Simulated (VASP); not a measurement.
# Sb (I4/mmm) in VASP: notebook, part 3 of 3

VASP 6.6.1.

## Step 5: Electric field gradients, PBEsol (equal xx and yy strain of -3 %)

INCAR reads:

```
SYSTEM = Sb
PREC = Accurate
ENCUT = 400
EDIFF = 1E-8
ISMEAR = -1
SIGMA = 0.05
LREAL = .False.
LASPH = .True.
NELM = 120
ALGO = Normal
ISIF = 2
LWAVE = .False.
LCHARG = .False.
GGA = PS
LEFG = .True.
NBANDS = 8
GGA_COMPAT = .False.
```

KPOINTS reads:

```
regular mesh
0
Gamma
  12 12 12
  0 0 0
```

POSCAR reads:

```
Sb
1.0
    0.0000000000      2.2358500000      2.3050000000
    2.2358500000      0.0000000000      2.3050000000
    2.2358500000      2.2358500000      0.0000000000
Sb
1
Direct
    0.0000000000      0.0000000000      0.0000000000
```

Potentials or basis: VASP PAW PBE potentials, release 64 (Sb).

Launch:

```
cat potpaw_PBE.64/Sb/POTCAR > POTCAR
mpirun -np 1 vasp_std > vasp.out
```

OUTCAR:

```text
SYSTEM = Sb
   PREC = Accurate
   ENCUT = 400
   EDIFF = 1E-8
   ISMEAR = -1
   LREAL = .False.
   LASPH = .True.
   NELM = 120
   ISIF = 2
   GGA = PS

 ion  position               nearest neighbor table
   1  0.000  0.000  0.000-

  LATTYP: Found a body centered tetragonal cell.
 ALAT       =     3.1619693934
 C/A-ratio  =     1.4579521262

  Lattice vectors:

 A1 = (  -2.2358500000,   0.0000000000,   2.3050000000)
 A2 = (   2.2358500000,   0.0000000000,   2.3050000000)
 A3 = (   0.0000000000,   2.2358500000,  -2.3050000000)

Analysis of symmetry for initial positions (statically):
[... 468 lines left out ...]

  FREE ENERGIE OF THE ION-ELECTRON SYSTEM (eV)
  ---------------------------------------------------
  free  energy   TOTEN  =        -4.1962126385 eV

  energy  without entropy=       -4.1908621640  energy(sigma->0) =       -4.19353740

 Electric field gradients (V/A^2)
---------------------------------------------------------------------
 ion       V_xx      V_yy      V_zz      V_xy      V_xz      V_yz
---------------------------------------------------------------------
   1      -1.969    -1.969     3.939     0.000     0.000     0.000
---------------------------------------------------------------------

 Electric field gradients after diagonalization (V/A^2)
 (convention: |V_zz| > |V_xx| > |V_yy|)
----------------------------------------------------------------------
 ion       V_xx      V_yy      V_zz     asymmetry (V_yy - V_xx)/ V_zz
----------------------------------------------------------------------
   1      -1.970    -1.969     3.939       0.000
----------------------------------------------------------------------

           NMR quadrupolar parameters

 Cq : quadrupolar parameter    Cq=e*Q*V_zz/h
 eta: asymmetry parameters     (V_yy - V_xx)/ V_zz
 Q  : nuclear electric quadrupole moment in mb (millibarn)
----------------------------------------------------------------------
 ion       Cq(MHz)       eta       Q (mb)
----------------------------------------------------------------------
   1       0.010       0.000       1.000
----------------------------------------------------------------------
```

Run time: 16 s. Hardware: 1 thread of Intel Xeon 8481C, shared host; peak memory 0.15 GiB.

What came out:

* Free energy: -4.1962 eV
* Pressure: 11.7 GPa
* Band gap on the k mesh: zero (an odd number of electrons rules out a gap without spin polarisation)
* Largest electric field gradient by atom: Sb +3.9 V/Å²

Electric field gradients, principal values (V/Å²):
```csv
atom,least,middle,greatest (by size)
1 Sb,-1.969,-1.970,3.939
```

Caveat: the cell differs from its parent crystal (equal xx and yy strain of -3 %); the cell stands under pressure; without QUAD_EFG the Cq values of the log hold for a quadrupole moment of 1 mb, not for the nuclei; the PAW data sets were made with another functional, which shifts forces and pressure a little; spin-orbit coupling is left out, which moves the levels of the heavy elements; an odd number of electrons without spin polarisation forces a metal; a magnetic or distorted state may lie lower.

## Step 6: Electric field gradients, PBEsol (zz strain of -2 %)

INCAR reads:

```
ALGO = Normal
EDIFF = 1E-8
ENCUT = 400
GGA = PS
GGA_COMPAT = F
ISIF = 2
ISMEAR = -1
LASPH = T
LCHARG = F
LEFG = T
LREAL = F
LWAVE = F
NBANDS = 8
NELM = 120
PREC = Accurate
SIGMA = 0.05
```

KPOINTS reads:

```
k-points
0
Gamma
  12 12 12
```

POSCAR reads:

```
Sb
1.0
    0.0000000000      2.3050000000      2.2589000000
    2.3050000000      0.0000000000      2.2589000000
    2.3050000000      2.3050000000      0.0000000000
Sb
1
Direct
    0.0000000000      0.0000000000      0.0000000000
```

Potentials or basis: VASP PAW PBE potentials, release 64 (Sb).

Launch:

```
cat potpaw_PBE.64/Sb/POTCAR > POTCAR
mpirun -np 1 vasp_std > vasp.out
```

OUTCAR:

```text
EDIFF = 1E-8
   ENCUT = 400
   GGA = PS
   ISIF = 2
   ISMEAR = -1
   LASPH = T
   LREAL = F
   NELM = 120
   PREC = Accurate

 ion  position               nearest neighbor table
   1  0.000  0.000  0.000-

  LATTYP: Found a body centered tetragonal cell.
 ALAT       =     3.2597622613
 C/A-ratio  =     1.3859292911

  Lattice vectors:

 A1 = (   0.0000000000,  -2.3050000000,  -2.2589000000)
 A2 = (   0.0000000000,   2.3050000000,  -2.2589000000)
 A3 = (   2.3050000000,   0.0000000000,   2.2589000000)

Analysis of symmetry for initial positions (statically):
=====================================================================
 Subroutine PRICEL returns:
 Original cell was already a primitive cell.

 Routine SETGRP: Setting up the symmetry group for a
 body centered tetragonal supercell.

 Subroutine GETGRP returns: Found 16 space group operations
 (whereof 16 operations were pure point group operations)
 out of a pool of 16 trial point group operations.

The static configuration has the point symmetry D_4h.

Analysis of symmetry for dynamics (positions and initial velocities):
=====================================================================
 Subroutine PRICEL returns:
 Original cell was already a primitive cell.

 Routine SETGRP: Setting up the symmetry group for a
 body centered tetragonal supercell.

 Subroutine GETGRP returns: Found 16 space group operations
 (whereof 16 operations were pure point group operations)
 out of a pool of 16 trial point group operations.

The dynamic configuration has the point symmetry D_4h.

 Subroutine INISYM returns: Found 16 space group operations
 (whereof 16 operations are pure point group operations),
 and found     1 'primitive' translations

----------------------------------------------------------------------------------------

                                     Primitive cell

  volume of cell :      24.0032

  direct lattice vectors                    reciprocal lattice vectors
     0.000000000  2.305000000  2.258900000    -0.216919740  0.216919740  0.221346673
     2.305000000  0.000000000  2.258900000     0.216919740 -0.216919740  0.221346673
     2.305000000  2.305000000  0.000000000     0.216919740  0.216919740 -0.221346673

  length of vectors
     3.227329269  3.227329269  3.259762261     0.378289171  0.378289171  0.378289171

  position of ions in fractional coordinates (direct lattice)
     0.000000000  0.000000000  0.000000000

  ion indices of the primitive-cell ions
   primitive index   ion index
                 1           1

----------------------------------------------------------------------------------------

 KPOINTS: k-points

Automatic generation of k-mesh.
 Grid dimensions read from file:
 generate k-points for:   12   12   12

 Generating k-lattice:

[... 65 lines left out ...]
   IBRION =     -1    ionic relax: 0-MD 1-quasi-New 2-CG
   NFREE  =      0    steps in history (QN), initial steepest desc. (CG)
   ISIF   =      2    stress and relaxation
   ISYM   =      2    0-nonsym 1-usesym 2-fastsym
   POTIM  = 0.5000    time-step for ionic-motion
   TEBEG  =    0.0;   TEEND  =   0.0 temperature during run
   PSTRESS=    0.0 pullay stress
   NELECT =       5.0000    total number of electrons
   NUPDOWN=      -1.0000    fix difference up-down
   EMIN   =  10.00;   EMAX   =-10.00  energy-range for DOS
   EFERMI =   0.00;   METHOD = LEGACY
   ISMEAR =    -1;   SIGMA  =   0.05  broadening in eV -4-tet -1-fermi 0-gaus
   EFERMI_NEDOS =   21; number of points for ismear=-14 and -15
   IALGO  =     38    algorithm
   IMIX   =      4    mixing-type and parameters
     AMIX     =   0.40;   BMIX     =  1.00
     AMIX_MAG =   1.60;   BMIX_MAG =  1.00
  volume/ion in A,a.u.               =      24.00       161.98
  Fermi-wavevector in a.u.,A,eV,Ry     =   0.970455  1.833893 12.813723  0.941782
  Thomas-Fermi vector in A             =   2.100591
   LORBIT       =      0    0 simple, 1 ext, 2 COOP (PROOUT), +10 PAW based schemes
   GGA     = PS    functional components
   LHFCALC =     F    Hartree Fock is set to
   AEXX    =    0.0000 exact exchange contribution
   IVDW    =     0    specifies the selected vdW correction
   LEPSILON=     F    determine dielectric tensor
   LRPA    =     F    only Hartree local field effects (RPA)
 non-spin polarized calculation
  energy-cutoff  :      400.00
  volume of cell :       24.00
 maximum number of plane-waves:       448
 NGX is ok and might be reduce to    24

 number of electron       4.9999999 magnetization

 Free energy of the ion-electron system (eV)
  ---------------------------------------------------
  ext. energy  EPLUGINS =         0.00000000
  ---------------------------------------------------
  free energy    TOTEN  =        -4.25138070 eV

  energy without entropy =       -4.24516309  energy(sigma->0) =       -4.24827190

 E-fermi :  10.0219     XC(G=0): -10.8377

 val. band max:       10.0176836308   @ k =  -0.1667   0.4167   0.3333
 cond. band min:      10.0234204009   @ k =  -0.1667   0.0000   0.1667
 fundamental gap:      0.0057367701
 Fermi energy:        10.0219096149

 k-point     1 :       0.0000    0.0000    0.0000
  band No.  band energies     occupation
      1      -3.9456      2.00000
      2      16.1384      0.00000
      3      16.1646      0.00000
      4      16.1646      0.00000
      5      20.1866      0.00000
      6      20.3037      0.00000
      7      20.3037      0.00000
      8      20.4272      0.00000
[... 243 lines left out ...]
 k-point    24 :      -0.4167    0.1667    0.0000
  band No.  band energies     occupation
      1       0.8430      2.00000
      2       4.1056      2.00000
      3      10.7747      0.00000
      4      12.9874      0.00000
      5      16.6996      0.00000
      6      20.9833      0.00000
      7      21.3957      0.00000
      8      24.8821      0.00000

 [... further k-points ...]

------------------------ aborting loop because EDIFF is reached ----------------------------------------

  FORCE on cell =-STRESS in cart. coord.  units (eV):
  Direction    XX          YY          ZZ          XY          YZ          ZX
  --------------------------------------------------------------------------------------
  -------------------------------------------------------------------------------------
  Total        1.0726559      1.0726559      1.0812482      0.0000000      0.0000000     -0.0000000
  in kB       71.5982059     71.5982059     72.1717328      0.0000000      0.0000000     -0.0000000
  external PRESSURE =      71.7893815 kB  Pullay stress =       0.0000000 kB

 VOLUME and BASIS-vectors are now :
 -----------------------------------------------------------------------------
  energy-cutoff  :      400.00
  volume of cell :       24.00
      direct lattice vectors                 reciprocal lattice vectors
     0.000000000  2.305000000  2.258900000    -0.216919740  0.216919740  0.221346673
     2.305000000  0.000000000  2.258900000     0.216919740 -0.216919740  0.221346673
     2.305000000  2.305000000  0.000000000     0.216919740  0.216919740 -0.221346673

 POSITION                                       TOTAL-FORCE (eV/Angst)
 -----------------------------------------------------------------------------------
      0.00000      0.00000      0.00000        -0.000000      0.000000     -0.000000
 -----------------------------------------------------------------------------------
    total drift:                               -0.000000      0.000000      0.000000

  FREE ENERGIE OF THE ION-ELECTRON SYSTEM (eV)
  ---------------------------------------------------
  free  energy   TOTEN  =        -4.2513807044 eV

  energy  without entropy=       -4.2451630911  energy(sigma->0) =       -4.24827190

 Electric field gradients (V/A^2)
---------------------------------------------------------------------
 ion       V_xx      V_yy      V_zz      V_xy      V_xz      V_yz
---------------------------------------------------------------------
   1       4.592     4.592    -9.183     0.000     0.000     0.000
---------------------------------------------------------------------

 Electric field gradients after diagonalization (V/A^2)
 (convention: |V_zz| > |V_xx| > |V_yy|)
----------------------------------------------------------------------
 ion       V_xx      V_yy      V_zz     asymmetry (V_yy - V_xx)/ V_zz
----------------------------------------------------------------------
   1       4.592     4.592    -9.183       0.000
----------------------------------------------------------------------

           NMR quadrupolar parameters

 Cq : quadrupolar parameter    Cq=e*Q*V_zz/h
 eta: asymmetry parameters     (V_yy - V_xx)/ V_zz
 Q  : nuclear electric quadrupole moment in mb (millibarn)
----------------------------------------------------------------------
 ion       Cq(MHz)       eta       Q (mb)
----------------------------------------------------------------------
   1      -0.022       0.000       1.000
----------------------------------------------------------------------
```

It took 12 s on 1 thread of Intel Xeon 8481C, shared host; peak memory 0.15 GiB.

What came out:

```yaml
Free_energy: -4.2514 eV
Pressure: 7.2 GPa
Band_gap_on_the_k_mesh: zero (an odd number of electrons rules out a gap without spin polarisation)
Largest_electric_field_gradient_by_atom: Sb -9.2 V/Å²
```

Levels at points of the mesh, in eV from the Fermi level:
| k point | band 1 | band 2 | band 3 | band 4 | band 5 | band 6 |
| --- | --- | --- | --- | --- | --- | --- |
| (0.00, 0.00, 0.00) | -13.97 | 6.12 | 6.14 | 6.14 | 10.16 | 10.28 |
| (0.50, 0.00, 0.00) | -9.54 | -6.67 | 3.96 | 4.31 | 8.83 | 9.19 |
| (0.50, 0.50, 0.00) | -7.36 | -5.52 | 0.14 | 0.14 | 3.99 | 4.37 |
| (0.50, 0.00, 0.50) | -7.67 | -5.71 | 0.34 | 0.50 | 4.30 | 4.58 |

Electric field gradients, principal values (V/Å²):
| atom | least | middle | greatest (by size) |
| --- | --- | --- | --- |
| 1 Sb | 4.592 | 4.592 | -9.183 |

Caveat: the cell differs from its parent crystal (zz strain of -2 %); the cell stands under pressure; without QUAD_EFG the Cq values of the log hold for a quadrupole moment of 1 mb, not for the nuclei; the PAW data sets were made with another functional, which shifts forces and pressure a little; spin-orbit coupling is left out, which moves the levels of the heavy elements; an odd number of electrons without spin polarisation forces a metal; a magnetic or distorted state may lie lower.

## Step 7: Overview

| cell | gap on the mesh (eV) | pressure (GPa) |
| --- | --- | --- |
| a = 3.276, b = 3.276, c = 3.292 Å, angles 59.8, 59.8, 60.3°, 1 atom | none | 3.6 |
| a = 3.244, b = 3.244, c = 3.260 Å, angles 59.8, 59.8, 60.3°, 1 atom | none | 6.1 |
| a = 3.211, b = 3.211, c = 3.162 Å, angles 60.5, 60.5, 59.0°, 1 atom | none | 11.7 |
| a = 3.227, b = 3.227, c = 3.260 Å, angles 59.7, 59.7, 60.7°, 1 atom | none | 7.2 |

Alike in all rows: task electric field gradients; level PBEsol; potentials or basis VASP PAW PBE potentials, release 64 (Sb); no spin polarisation; k mesh 12 × 12 × 12; cutoff (eV) 400; smearing fermi-dirac 0.05 eV.

Caveats: the cell stands under pressure; the PAW data sets were made with another functional, which shifts forces and pressure a little; spin-orbit coupling is left out, which moves the levels of the heavy elements; an odd number of electrons without spin polarisation forces a metal; a magnetic or distorted state may lie lower.

Total energies depend on the potentials used, so only differences within one code and one set of settings carry meaning.

The gap in the log of VASP goes by the Fermi energy; the results here count the filled bands.